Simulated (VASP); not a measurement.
# HfTe2: single point with PBE+D3(BJ)

System: HfTe2, a slab with vacuum.

```xyz
3
Lattice="3.8655 0.0000 0.0000 -1.9328 3.3476 0.0000 0.0000 0.0000 20.7091" Properties=species:S:1:pos:R:3 pbc="T T T"
Hf    0.0000    0.0000    5.8546
Te    0.0000    2.2318    7.7091
Te    0.0000    2.2318    4.0000
```

| Item | Value |
| --- | --- |
| Program | VASP 6.6.1 |
| Task | single point |
| Functional | PBE |
| Dispersion | D3(BJ) |
| Potentials or basis | VASP PAW PBE potentials, release 64 (Hf_pv, Te) |
| Cutoff | 400 eV |
| k mesh | 9 × 9 × 1 |
| Occupations | gaussian, width 0.05 eV |
| Spin | no spin polarisation |

| Quantity | Value |
| --- | --- |
| Largest force | 0.025 eV/Å |
| Band gap on the k mesh | 0.25 eV (least direct gap 0.66 eV) |
| Dispersion energy per atom | -0.305 eV |

Forces on the atoms (eV/Å):
```
Hf   0.000  0.000  0.000
Te   0.000  0.000 -0.025
Te   0.000  0.000  0.025
```

Levels at points of the mesh, in eV from the valence-band top:
| k point | band 8 | band 9 | band 10 | band 11 | band 12 | band 13 | band 14 | band 15 |
| --- | --- | --- | --- | --- | --- | --- | --- | --- |
| (0.00, 0.00, 0.00) | -0.91 | -0.91 | 0.00 | 0.00 | 1.36 | 3.36 | 3.36 | 3.52 |

Wall time 97 s on 1 thread of Intel Xeon 8481C, with other jobs on the host, peak memory 0.34 GiB.

Caveat: semilocal functionals underestimate gaps, and a narrow one can read as zero; spin-orbit coupling is left out, which moves the levels of the heavy elements.
